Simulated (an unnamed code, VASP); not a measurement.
# V in VASP and in the unnamed code

```
CELL_PARAMETERS angstrom
-1.52302 1.52302 1.52302
1.52302 -1.52302 1.52302
1.52302 1.52302 -1.52302
ATOMIC_POSITIONS crystal
V 0.00000 0.00000 0.00000
```

Change from the starting cell: volume scaled by 1.02.

Alike in both runs: task single point; functional PBEsol; k mesh 19 × 19 × 19; occupations fermi-dirac, width 0.03 eV; collinear spin.

|  | VASP | unnamed code |
| --- | --- | --- |
| version | VASP 6.6.1 | unnamed code |
| potentials or method | VASP PAW PBE potentials, release 64 (V_sv), cutoff 520 eV | all-electron LAPW, scalar-relativistic |

|  | VASP | unnamed code | unnamed code less VASP |
| --- | --- | --- | --- |
| pressure (GPa) | -14.5 | -14.7 | -0.20 |
| net moment per atom (μB) | 0.00 | 0.00 | 0.000 |

VASP's potentials were made for PBE, not for PBEsol. The unnamed code ran all-electron here, and VASP with PAW potentials. The unnamed code's warnings: seeded moment not kept.

Time and hardware:

|  | VASP | unnamed code |
| --- | --- | --- |
| wall time | not given | 31 s |
| run on | 1 core | 1 thread |
| processor | Intel Xeon 6975P-C (Granite Rapids) | Arm Neoverse V1 |
| launch command | `mpirun -np 1 vasp_std > vasp.out` | `dft run input.yaml --threads 1 --pin off --max-ram 3072MiB --backend cpu --events-out ev --progress --plain --runs-dir out` |

Each run was timed once on a shared host, so it is rough. A time includes anything else that the run computed. The unnamed code was a development build.
